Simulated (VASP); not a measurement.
Set up this calculation in VASP 6.6.1, as the native input.

```yaml
Task: single point
Functional: PBE
Potentials_or_basis: VASP PAW PBE potentials, release 64 (C)
Cutoff: 520 eV
k_mesh: 15 × 15 × 15
Occupations: fermi-dirac, width 0.03 eV
Spin: no spin polarisation
Dipole_correction: no
Further_INCAR_settings: ALGO = Normal; EDIFF = 1e-06; NBANDS = 8
```

The structure of C lies in POSCAR:

```
C
1.0
    1.7515661725      0.0000000000      0.0000000000
    0.0000000000      1.7515661725      0.0000000000
    0.0000000000      0.0000000000      1.7515661725
C
1
Direct
    0.0000000000      0.0000000000      0.0000000000
```

One way to write it, as run:

INCAR

```
ALGO = Normal
EDIFF = 1E-6
ENCUT = 520
GGA = PE
ISIF = 2
ISMEAR = -1
LASPH = True
LCHARG = True
LELF = True
LREAL = False
LVHAR = True
LWAVE = False
NBANDS = 8
NELM = 60
PREC = Accurate
SIGMA = 0.03
```

KPOINTS

```
k-points
0
Gamma
  15 15 15
```

Potentials or basis: VASP PAW PBE potentials, release 64 (C).

Command:

```sh
$ cat potpaw_PBE.64/C/POTCAR > POTCAR
$ mpirun -np 1 vasp_std > vasp.out
```

It gave:

* Pressure: 13.6 GPa
* Band gap on the k mesh: zero (bands 2 and 3 overlap by 11.65 eV)

Caveat: the cell stands under pressure.

Wall time 1.5 s on 1 thread of Intel(R) Xeon(R) 6975P-C (Granite Rapids) (shared host), peak memory 0.1 GiB.
